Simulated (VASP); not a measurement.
# WS2 in VASP: single point with PBEsol

Aim: the single point of WS2 with PBEsol.

Everything below comes from runs of VASP 6.6.1. Logs are shortened: lines on timing, memory, paths and dates and some standing lists are left out, and cuts for length are marked.

## Step 1: The cell of the first run

The cell holds a slab with vacuum, 3 atoms: a = 3.203 Å, b = 3.203 Å, c = 24.540 Å, α = 90.00°, β = 90.00°, γ = 120.00°.

## Step 2: Single point, PBEsol

File INCAR:

```
PREC     = Accurate       # precision mode
ENCUT    = 400            # plane-wave cutoff, eV
EDIFF    = 1E-6           # SCF threshold, eV
ISMEAR   = 0              # smearing method
SIGMA    = 0.04           # smearing width, eV
LREAL    = False          # projectors in reciprocal space
LASPH    = True           # aspherical terms in the spheres
NELM     = 120            # most SCF steps
ALGO     = Normal         # electronic algorithm
ISIF     = 2              # what is computed and relaxed
LWAVE    = False          # write WAVECAR
LCHARG   = False          # write CHGCAR
LDIPOL   = True         
IDIPOL   = 3            
DIPOL    = 0.5 0.5 0.371
GGA      = PS             # functional
NBANDS   = 20             # bands
GGA_COMPAT= False        
NELMDL   = -8
```

File KPOINTS:

```
regular mesh
0
Gamma
  12 12 1
```

File POSCAR:

```
WS2
1.0
    3.2033500027      0.0000000000      0.0000000000
   -1.6016750014      2.7741824796      0.0000000000
    0.0000000000      0.0000000000     24.5400000000
S W
2 1
Direct
    0.6666666667      0.3333333333      0.3074566567
    0.6666666667      0.3333333333      0.4338811021
    0.3333333333      0.6666666667      0.3706913101
```

Potentials or basis: VASP PAW PBE potentials, release 64 (S, W_sv).

The run is started by

```console
> cat potpaw_PBE.64/S/POTCAR potpaw_PBE.64/W_sv/POTCAR > POTCAR
> mpirun -np 1 vasp_std > vasp.out
```

OUTCAR:

```text
PREC = Accurate
   ENCUT = 400
   EDIFF = 1E-6
   ISMEAR = 0
   LREAL = False
   LASPH = True
   NELM = 120
   ISIF = 2
   GGA = PS
   NELMDL = -8

 ion  position               nearest neighbor table
   1  0.667  0.333  0.307-   3 2.41   3 2.41   3 2.41
   2  0.667  0.333  0.434-   3 2.41   3 2.41   3 2.41
   3  0.333  0.667  0.371-   2 2.41   2 2.41   2 2.41   1 2.41   1 2.41   1 2.41

  LATTYP: Found a hexagonal cell.
 ALAT       =     3.2033500027
 C/A-ratio  =     7.6607301666

  Lattice vectors:

 A1 = (   3.2033500027,   0.0000000000,   0.0000000000)
 A2 = (  -1.6016750014,   2.7741824796,   0.0000000000)
 A3 = (   0.0000000000,   0.0000000000,  24.5400000000)

Analysis of symmetry for initial positions (statically):
=====================================================================
 Subroutine PRICEL returns:
 Original cell was already a primitive cell.

 Routine SETGRP: Setting up the symmetry group for a
 hexagonal supercell.

 Subroutine GETGRP returns: Found  6 space group operations
 (whereof  6 operations were pure point group operations)
 out of a pool of 24 trial point group operations.

The static configuration has the point symmetry C_3v.

Analysis of symmetry for dynamics (positions and initial velocities):
=====================================================================
 Subroutine PRICEL returns:
 Original cell was already a primitive cell.

 Routine SETGRP: Setting up the symmetry group for a
 hexagonal supercell.

 Subroutine GETGRP returns: Found  6 space group operations
 (whereof  6 operations were pure point group operations)
 out of a pool of 24 trial point group operations.

The dynamic configuration has the point symmetry C_3v.

 Subroutine INISYM returns: Found  6 space group operations
 (whereof  6 operations are pure point group operations),
 and found     1 'primitive' translations

----------------------------------------------------------------------------------------

                                     Primitive cell

  volume of cell :     218.0791

  direct lattice vectors                    reciprocal lattice vectors
     3.203350003  0.000000000  0.000000000     0.312173193  0.180233277  0.000000000
    -1.601675001  2.774182480  0.000000000     0.000000000  0.360466555  0.000000000
     0.000000000  0.000000000 24.540000000     0.000000000  0.000000000  0.040749796

  length of vectors
     3.203350003  3.203350003 24.540000000     0.360466555  0.360466555  0.040749796

[... 82 lines left out ...]
   ISIF   =      2    stress and relaxation
   ISYM   =      2    0-nonsym 1-usesym 2-fastsym
   POTIM  = 0.5000    time-step for ionic-motion
   TEBEG  =    0.0;   TEEND  =   0.0 temperature during run
   PSTRESS=    0.0 pullay stress
   NELECT =      26.0000    total number of electrons
   NUPDOWN=      -1.0000    fix difference up-down
   EMIN   =  10.00;   EMAX   =-10.00  energy-range for DOS
   EFERMI =   0.00;   METHOD = LEGACY
   ISMEAR =     0;   SIGMA  =   0.04  broadening in eV -4-tet -1-fermi 0-gaus
   EFERMI_NEDOS =   21; number of points for ismear=-14 and -15
   IALGO  =     38    algorithm
   IMIX   =      4    mixing-type and parameters
     AMIX     =   0.40;   BMIX     =  1.00
     AMIX_MAG =   1.60;   BMIX_MAG =  1.00
  volume/ion in A,a.u.               =      72.69       490.56
  Fermi-wavevector in a.u.,A,eV,Ry     =   0.805739  1.522627  8.833121  0.649216
  Thomas-Fermi vector in A             =   1.914041
   LORBIT       =      0    0 simple, 1 ext, 2 COOP (PROOUT), +10 PAW based schemes
   GGA     = PS    functional components
   LHFCALC =     F    Hartree Fock is set to
   AEXX    =    0.0000 exact exchange contribution
   IVDW    =     0    specifies the selected vdW correction
   LEPSILON=     F    determine dielectric tensor
   LRPA    =     F    only Hartree local field effects (RPA)
 non-spin polarized calculation
 Gauss-broadening in eV      SIGMA  =   0.04
  energy-cutoff  :      400.00
  volume of cell :      218.08
 maximum number of plane-waves:      4004
 NGX is ok and might be reduce to    24
   NGX = 11   NGY = 11   NGZ = 81

 dipolmoment           0.000000      0.000000     -0.000002 electrons x Angstroem

 number of electron      26.0000003 magnetization

 dipolmoment           0.000000      0.000000      0.000034 electrons x Angstroem

 Free energy of the ion-electron system (eV)
  ---------------------------------------------------
  ext. energy  EPLUGINS =         0.00000000
  ---------------------------------------------------
  free energy    TOTEN  =       -25.21649020 eV

  energy without entropy =      -25.21649020  energy(sigma->0) =      -25.21649020

 E-fermi :  -2.3025     XC(G=0):  -3.1424

 val. band max:       -2.6383039970   @ k =   0.0000   0.0000   0.0000
 cond. band min:      -1.0262493268   @ k =   0.3333   0.3333   0.0000
 fundamental gap:      1.6120546702
 Fermi energy:        -2.3025255152

 k-point     1 :       0.0000    0.0000    0.0000
  band No.  band energies     occupation
      1     -76.6933      2.00000
      2     -40.9237      2.00000
      3     -40.7927      2.00000
      4     -40.7927      2.00000
      5     -17.4192      2.00000
      6     -15.7222      2.00000
[... 426 lines left out ...]
     19       4.3032      0.00000
     20       6.6305      0.00000

------------------------ aborting loop because EDIFF is reached ----------------------------------------

 vacuum level on the upper side and lower side of the slab       (xc-potential included)        -0.009        -0.009

  FORCE on cell =-STRESS in cart. coord.  units (eV):
  Direction    XX          YY          ZZ          XY          YZ          ZX
  --------------------------------------------------------------------------------------
  -------------------------------------------------------------------------------------
  Total       -1.8332461     -1.8332461     -0.2677399      0.0000000      0.0000000      0.0000000
  in kB      -13.4684422    -13.4684422     -1.9670240      0.0000000      0.0000000      0.0000000
  external PRESSURE =      -9.6346361 kB  Pullay stress =       0.0000000 kB

 VOLUME and BASIS-vectors are now :
 -----------------------------------------------------------------------------
  energy-cutoff  :      400.00
  volume of cell :      218.08
      direct lattice vectors                 reciprocal lattice vectors
     3.203350003  0.000000000  0.000000000     0.312173193  0.180233277  0.000000000
    -1.601675001  2.774182480  0.000000000     0.000000000  0.360466555  0.000000000
     0.000000000  0.000000000 24.540000000     0.000000000  0.000000000  0.040749796

 POSITION                                       TOTAL-FORCE (eV/Angst)
 -----------------------------------------------------------------------------------
      1.60168      0.92473      7.54499        -0.000000     -0.000000      0.086609
      1.60168      0.92473     10.64744         0.000000      0.000000     -0.069162
     -0.00000      1.84945      9.09676         0.000000      0.000000     -0.017447
 -----------------------------------------------------------------------------------
    total drift:                                0.000000     -0.000000      0.000045

  FREE ENERGIE OF THE ION-ELECTRON SYSTEM (eV)
  ---------------------------------------------------
  free  energy   TOTEN  =       -25.2164902045 eV

  energy  without entropy=      -25.2164902045  energy(sigma->0) =      -25.21649020

 vacuum level on the upper side and lower side of the slab         3.047         3.046
```

stdout:

```text
POSCAR found type information on POSCAR S W
 POSCAR found :  2 types and       3 ions
 scaLAPACK will be used
 -----------------------------------------------------------------------------
|                                                                             |
|                                                                             |
|     You enforced a specific xc type in the INCAR file but a different       |
|     I HOPE YOU KNOW WHAT YOU ARE DOING!                                     |
|                                                                             |
 -----------------------------------------------------------------------------

 LDA part: xc-table for (Slater+PW92), standard interpolation
 POSCAR, INCAR and KPOINTS ok, starting setup
 FFT: planning ... GRIDC
 FFT: planning ... GRID_SOFT
 FFT: planning ... GRID
 WAVECAR not read
 entering main loop
```

Wall time 2 min (1 thread of AMD EPYC 7R43 (Zen 3), shared host); peak memory 0.27 GiB.

What came out:

- Free energy: -25.2165 eV
- Largest force: 0.087 eV/Å
- Band gap on the k mesh: 1.61 eV (least direct gap 1.70 eV)

Forces on the atoms (eV/Å):
```
S    0.000  0.000  0.087
S    0.000  0.000 -0.069
W    0.000  0.000 -0.017
```

Caveat: the PAW data sets were made with another functional, which shifts forces and pressure a little; spin-orbit coupling is left out, which moves the levels of the heavy elements.
